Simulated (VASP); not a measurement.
# ZnS in VASP: relaxation of the atoms with PBE+D3(BJ)

Aim: the relaxation of the atoms of ZnS with PBE+D3(BJ).

Program: VASP 6.6.1. These are calculated values, not measurements. Logs are shortened: lines on timing, memory, paths and dates and some standing lists are left out, and cuts for length are marked.

### Step 1. The cell of the first run

The cell holds a slab with vacuum, 4 atoms: a = 4.103 Å, b = 4.103 Å, c = 30.000 Å, α = 90.00°, β = 90.00°, γ = 90.00°.

### Step 2. Relaxation of the atoms, PBE+D3(BJ) (biaxial strain +0.040)

INCAR reads:

```
PREC = Accurate ; ENCUT = 450
EDIFF = 1E-7 ; ISMEAR = 0
SIGMA = 0.02 ; LREAL = F
LASPH = T ; NELM = 120
ALGO = Normal ; ISIF = 2
LWAVE = F ; LCHARG = F
LDIPOL = T ; IDIPOL = 3
DIPOL = 0.5 0.5 0.500 ; GGA = PE
IVDW = 12 ; IBRION = 2
NSW = 60 ; EDIFFG = -0.01
GGA_COMPAT = F ; NELMIN = 4
NELMDL = -8
```

KPOINTS reads:

```
regular mesh
0
Gamma
  6 6 1
```

POSCAR reads:

```
ZnS
1.0
    4.1033397250      0.0000000000      0.0000000000
    0.0000000000      4.1033397250      0.0000000000
    0.0000000000      0.0000000000     30.0000000000
Zn S
2 2
Direct
    0.0000000000      0.0000000000      0.5000000000
    0.5000000000      0.5000000000      0.5000000000
    0.0000000000      0.5000000000      0.5453403914
    0.5000000000      0.0000000000      0.4546596086
```

Potentials or basis: VASP PAW PBE potentials, release 64 (Zn, S).

Launch:

```bash
cat potpaw_PBE.64/Zn/POTCAR potpaw_PBE.64/S/POTCAR > POTCAR
mpirun -np 1 vasp_std > vasp.out
```

OUTCAR:

```text
PREC = Accurate
   ENCUT = 450
   EDIFF = 1E-7
   ISMEAR = 0
   LREAL = F
   LASPH = T
   NELM = 120
   ISIF = 2
   GGA = PE
   IVDW = 12
   IBRION = 2
   NSW = 60
   EDIFFG = -0.01
   NELMIN = 4
   NELMDL = -8
 IVDW          = 12

 ion  position               nearest neighbor table
   1  0.000  0.000  0.500-   3 2.46   4 2.46   3 2.46   4 2.46   2 2.90   2 2.90   2 2.90   2 2.90

   2  0.500  0.500  0.500-   3 2.46   4 2.46   4 2.46   3 2.46   1 2.90   1 2.90   1 2.90   1 2.90

   3  0.000  0.500  0.545-   1 2.46   2 2.46   1 2.46   2 2.46
   4  0.500  0.000  0.455-   1 2.46   2 2.46   2 2.46   1 2.46

  LATTYP: Found a simple tetragonal cell.
 ALAT       =     4.1033397250
 C/A-ratio  =     7.3111177749

  Lattice vectors:

 A1 = (   4.1033397250,   0.0000000000,   0.0000000000)
 A2 = (   0.0000000000,   4.1033397250,   0.0000000000)
 A3 = (   0.0000000000,   0.0000000000,  30.0000000000)

Analysis of symmetry for initial positions (statically):
=====================================================================
 Subroutine PRICEL returns:
 Original cell was already a primitive cell.

 Routine SETGRP: Setting up the symmetry group for a
 simple tetragonal supercell.

 Subroutine GETGRP returns: Found 16 space group operations
 (whereof  8 operations were pure point group operations)
 out of a pool of 16 trial point group operations.

The static configuration has the point symmetry D_2d.
 The point group associated with its full space group is D_4h.

Analysis of symmetry for dynamics (positions and initial velocities):
=====================================================================
 Subroutine PRICEL returns:
 Original cell was already a primitive cell.

 Routine SETGRP: Setting up the symmetry group for a
 simple tetragonal supercell.

 Subroutine GETGRP returns: Found 16 space group operations
 (whereof  8 operations were pure point group operations)
 out of a pool of 16 trial point group operations.

The dynamic configuration has the point symmetry D_2d.
 The point group associated with its full space group is D_4h.

 Subroutine INISYM returns: Found 16 space group operations
 (whereof  8 operations are pure point group operations),
 and found     1 'primitive' translations

----------------------------------------------------------------------------------------

                                     Primitive cell

  volume of cell :     505.1219

  direct lattice vectors                    reciprocal lattice vectors
     4.103339725  0.000000000  0.000000000     0.243703926  0.000000000  0.000000000
     0.000000000  4.103339725  0.000000000     0.000000000  0.243703926  0.000000000
     0.000000000  0.000000000 30.000000000     0.000000000  0.000000000  0.033333333

  length of vectors
     4.103339725  4.103339725 30.000000000     0.243703926  0.243703926  0.033333333

  position of ions in fractional coordinates (direct lattice)
     0.000000000  0.000000000  0.500000000
     0.500000000  0.500000000  0.500000000
     0.000000000  0.500000000  0.545340391
     0.500000000  0.000000000  0.454659609

  ion indices of the primitive-cell ions
   primitive index   ion index
                 1           1
                 2           2
                 3           3
                 4           4

----------------------------------------------------------------------------------------

 KPOINTS: regular mesh

Automatic generation of k-mesh.
 Grid dimensions read from file:
 generate k-points for:    6    6    1

 Generating k-lattice:

  Cartesian coordinates                     Fractional coordinates (reciprocal lattice)
     0.040617321  0.000000000  0.000000000     0.166666667  0.000000000  0.000000000
     0.000000000  0.040617321  0.000000000     0.000000000  0.166666667  0.000000000
     0.000000000  0.000000000  0.033333333     0.000000000  0.000000000  1.000000000

  Length of vectors
     0.040617321  0.040617321  0.033333333

  Shift w.r.t. Gamma in fractional coordinates (k-lattice)
     0.000000000  0.000000000  0.000000000

 Subroutine IBZKPT returns following result:
 ===========================================

 Found     10 irreducible k-points:

 Following reciprocal coordinates:
            Coordinates               Weight
  0.000000  0.000000  0.000000      1.000000
  0.166667  0.000000  0.000000      4.000000
  0.333333  0.000000  0.000000      4.000000
  0.500000  0.000000  0.000000      2.000000
  0.166667  0.166667  0.000000      4.000000
  0.333333  0.166667  0.000000      8.000000
  0.500000  0.166667  0.000000      4.000000
  0.333333  0.333333  0.000000      4.000000
  0.500000  0.333333  0.000000      4.000000
  0.500000  0.500000  0.000000      1.000000
   k-points           NKPTS =     10   k-points in BZ     NKDIM =     10   number of bands    NBANDS=     22
   number of dos      NEDOS =    301   number of ions     NIONS =      4
   total plane-waves  NPLWV = 164640
   dimension x,y,z NGX =    28 NGY =   28 NGZ =  210
   dimension x,y,z NGXF=    56 NGYF=   56 NGZF=  420
   ions per type =               2   2
   NGX,Y,Z   is equivalent  to a cutoff of  11.34, 11.34, 11.64 a.u.
   NGXF,Y,Z  is equivalent  to a cutoff of  22.69, 22.69, 23.27 a.u.
 SYSTEM =  unknown system
   PREC   = accura    normal or accurate (medium, high low for compatibility)
   ISTART =      0    job   : 0-new  1-cont  2-samecut
   ICHARG =      2    charge: 1-file 2-atom 10-const
   ISPIN  =      1    spin polarized calculation?
   LNONCOLLINEAR =      F non collinear calculations
   LSORBIT =      F    spin-orbit coupling
   LASPH  =      T    aspherical Exc in radial PAW
   ENCUT  =  450.0 eV  33.07 Ry    5.75 a.u.   7.10  7.10 51.89*2*pi/ulx,y,z
   NELM   =    120;   NELMIN=  4; NELMDL= -8     # of ELM steps
   EDIFF  = 0.1E-06   stopping-criterion for ELM
   LREAL  =      F    real-space projection
   EDIFFG = -.1E-01   stopping-criterion for IOM
   NSW    =     60    number of steps for IOM
   IBRION =      2    ionic relax: 0-MD 1-quasi-New 2-CG
   NFREE  =      1    steps in history (QN), initial steepest desc. (CG)
   ISIF   =      2    stress and relaxation
   ISYM   =      2    0-nonsym 1-usesym 2-fastsym
   POTIM  = 0.5000    time-step for ionic-motion
   TEBEG  =    0.0;   TEEND  =   0.0 temperature during run
   PSTRESS=    0.0 pullay stress
   NELECT =      36.0000    total number of electrons
   NUPDOWN=      -1.0000    fix difference up-down
   EMIN   =  10.00;   EMAX   =-10.00  energy-range for DOS
   EFERMI =   0.00;   METHOD = LEGACY
   ISMEAR =     0;   SIGMA  =   0.02  broadening in eV -4-tet -1-fermi 0-gaus
   EFERMI_NEDOS =   21; number of points for ismear=-14 and -15
   IALGO  =     38    algorithm
   IMIX   =      4    mixing-type and parameters
     AMIX     =   0.40;   BMIX     =  1.00
     AMIX_MAG =   1.60;   BMIX_MAG =  1.00
  volume/ion in A,a.u.               =     126.28       852.18
  Fermi-wavevector in a.u.,A,eV,Ry     =   0.678751  1.282653  6.268237  0.460702
  Thomas-Fermi vector in A             =   1.756746
   LORBIT       =      0    0 simple, 1 ext, 2 COOP (PROOUT), +10 PAW based schemes
   GGA     = PE    functional components
   LHFCALC =     F    Hartree Fock is set to
   AEXX    =    0.0000 exact exchange contribution
   IVDW    =    12    specifies the selected vdW correction
   LEPSILON=     F    determine dielectric tensor
   LRPA    =     F    only Hartree local field effects (RPA)
 conjugate gradient relaxation of ions
 non-spin polarized calculation
 Gauss-broadening in eV      SIGMA  =   0.02
  energy-cutoff  :      450.00
  volume of cell :      505.12
 maximum number of plane-waves:     10974
   NGX = 15   NGY = 15   NGZ =103

--------------------------------------- Ionic step        1  -------------------------------------------

 number of electron      36.0000010 magnetization

 Free energy of the ion-electron system (eV)
  ---------------------------------------------------
  ext. energy  EPLUGINS =         0.00000000
  ---------------------------------------------------
  free energy    TOTEN  =       -12.70306927 eV

  energy without entropy =      -12.70306927  energy(sigma->0) =      -12.70306927

------------------------ aborting loop because EDIFF is reached ----------------------------------------

 Edisp (eV)   -0.72229

 E8    (eV) :    -0.3006

  FORCE on cell =-STRESS in cart. coord.  units (eV):
  Direction    XX          YY          ZZ          XY          YZ          ZX
  --------------------------------------------------------------------------------------
  -------------------------------------------------------------------------------------
  Total      -3.06749    -3.06749    -1.76089     0.00000     0.00000     0.00000
  in kB      -9.72967    -9.72967    -5.58530     0.00000     0.00000     0.00000
  external pressure =       -8.35 kB  Pullay stress =        0.00 kB

 VOLUME and BASIS-vectors are now :
 -----------------------------------------------------------------------------
  energy-cutoff  :      450.00
  volume of cell :      505.12
      direct lattice vectors                 reciprocal lattice vectors
     4.103339725  0.000000000  0.000000000     0.243703926  0.000000000  0.000000000
     0.000000000  4.103339725  0.000000000     0.000000000  0.243703926  0.000000000
     0.000000000  0.000000000 30.000000000     0.000000000  0.000000000  0.033333333
[... 43 lines left out ...]
 POSITION                                       TOTAL-FORCE (eV/Angst)
 -----------------------------------------------------------------------------------
      0.00000      0.00000     15.00000         0.000000      0.000000     -0.000000
      2.05167      2.05167     15.00000        -0.000000      0.000000     -0.000000
      0.00000      2.05167     16.33001         0.000000     -0.000000     -0.388357
      2.05167      4.10334     13.66999         0.000000      0.000000      0.388357
 -----------------------------------------------------------------------------------
    total drift:                                0.000000      0.000000      0.000000

  FREE ENERGIE OF THE ION-ELECTRON SYSTEM (eV)
  ---------------------------------------------------
  free  energy   TOTEN  =       -13.4560463647 eV

  energy  without entropy=      -13.4560463647  energy(sigma->0) =      -13.45604636

--------------------------------------- Ionic step        3  -------------------------------------------

 number of electron      36.0000010 magnetization

 dipolmoment           0.000000      0.000000     -0.000000 electrons x Angstroem

 Free energy of the ion-electron system (eV)
  ---------------------------------------------------
  ext. energy  EPLUGINS =         0.00000000
  ---------------------------------------------------
  free energy    TOTEN  =       -12.74191185 eV

  energy without entropy =      -12.74191185  energy(sigma->0) =      -12.74191185

 E-fermi :  -5.2028     XC(G=0):  -1.9154

 val. band max:       -5.3425898567   @ k =   0.1667   0.1667   0.0000
 cond. band min:      -2.9450166015   @ k =   0.0000   0.0000   0.0000
 fundamental gap:      2.3975732553
 Fermi energy:        -5.2027585057

 k-point     1 :       0.0000    0.0000    0.0000
  band No.  band energies     occupation
      1     -17.7023      2.00000
      2     -16.6968      2.00000
      3     -11.4975      2.00000
      4     -11.4965      2.00000
      5     -11.4965      2.00000
      6     -11.4343      2.00000
[... 14 lines left out ...]
     21      -1.4359      0.00000
     22       0.9081      0.00000
[... 204 lines left out ...]
      2     -16.7140      2.00000
      3     -11.7012      2.00000
      4     -11.7012      2.00000
      5     -11.2187      2.00000
      6     -11.2187      2.00000
[... 14 lines left out ...]
     21       0.1989      0.00000
     22       0.1989      0.00000

------------------------ aborting loop because EDIFF is reached ----------------------------------------

 vacuum level on the upper side and lower side of the slab       (xc-potential included)        -0.158        -0.158

 Edisp (eV)   -0.73307

 E8    (eV) :    -0.3055

  FORCE on cell =-STRESS in cart. coord.  units (eV):
  Direction    XX          YY          ZZ          XY          YZ          ZX
  --------------------------------------------------------------------------------------
  -------------------------------------------------------------------------------------
  Total      -1.76416    -1.76416    -0.03829     0.00000     0.00000     0.00000
  in kB      -5.59566    -5.59566    -0.12145     0.00000     0.00000     0.00000
  external pressure =       -3.77 kB  Pullay stress =        0.00 kB

 VOLUME and BASIS-vectors are now :
 -----------------------------------------------------------------------------
  energy-cutoff  :      450.00
  volume of cell :      505.12
      direct lattice vectors                 reciprocal lattice vectors
     4.103339725  0.000000000  0.000000000     0.243703926  0.000000000  0.000000000
     0.000000000  4.103339725  0.000000000     0.000000000  0.243703926  0.000000000
     0.000000000  0.000000000 30.000000000     0.000000000  0.000000000  0.033333333

 POSITION                                       TOTAL-FORCE (eV/Angst)
 -----------------------------------------------------------------------------------
      0.00000      0.00000     15.00000         0.000000     -0.000000      0.000000
      2.05167      2.05167     15.00000        -0.000000     -0.000000      0.000000
      0.00000      2.05167     16.28066         0.000000     -0.000000      0.007396
      2.05167      0.00000     13.71934         0.000000      0.000000     -0.007396
 -----------------------------------------------------------------------------------
    total drift:                                0.000000      0.000000      0.000000

  FREE ENERGIE OF THE ION-ELECTRON SYSTEM (eV)
  ---------------------------------------------------
  free  energy   TOTEN  =       -13.4749819865 eV

  energy  without entropy=      -13.4749819865  energy(sigma->0) =      -13.47498199

 reached required accuracy - stopping structural energy minimisation

 vacuum level on the upper side and lower side of the slab         1.180         1.180
```

Run time: 8.7 min. Hardware: 1 thread of Intel Xeon 8259CL, shared host; peak memory 0.49 GiB.

Results:

```
Free energy                  : -13.4750 eV
Energy gained by relaxing    : 12.4 meV/atom
Ionic steps                  : 3
Largest force after relaxing : 0.007 eV/Å
Band gap on the k mesh       : 2.40 eV (least direct gap 2.45 eV)
Dispersion energy per atom   : -0.183 eV
```

Forces in eV/Å, atoms in the order of the input:
```
Zn   0.000  0.000  0.000
Zn   0.000  0.000  0.000
S    0.000  0.000  0.007
S    0.000  0.000 -0.007
```

The path:
```
step  energy change (eV)  largest force (eV/Å)  pressure (GPa)
   1              0.0000                0.6261           -0.83
   2             -0.0307                0.3884           -0.67
   3             -0.0496                0.0074           -0.38
```

Final structure:
```xyz
4
Lattice="4.1033 0.0000 0.0000 0.0000 4.1033 0.0000 0.0000 0.0000 30.0000" Properties=species:S:1:pos:R:3 pbc="T T T"
Zn    0.0000    0.0000   15.0000
Zn    2.0517    2.0517   15.0000
S     0.0000    2.0517   16.2807
S     2.0517    0.0000   13.7193
```

Caveat: the cell differs from its parent crystal (biaxial strain +0.040).
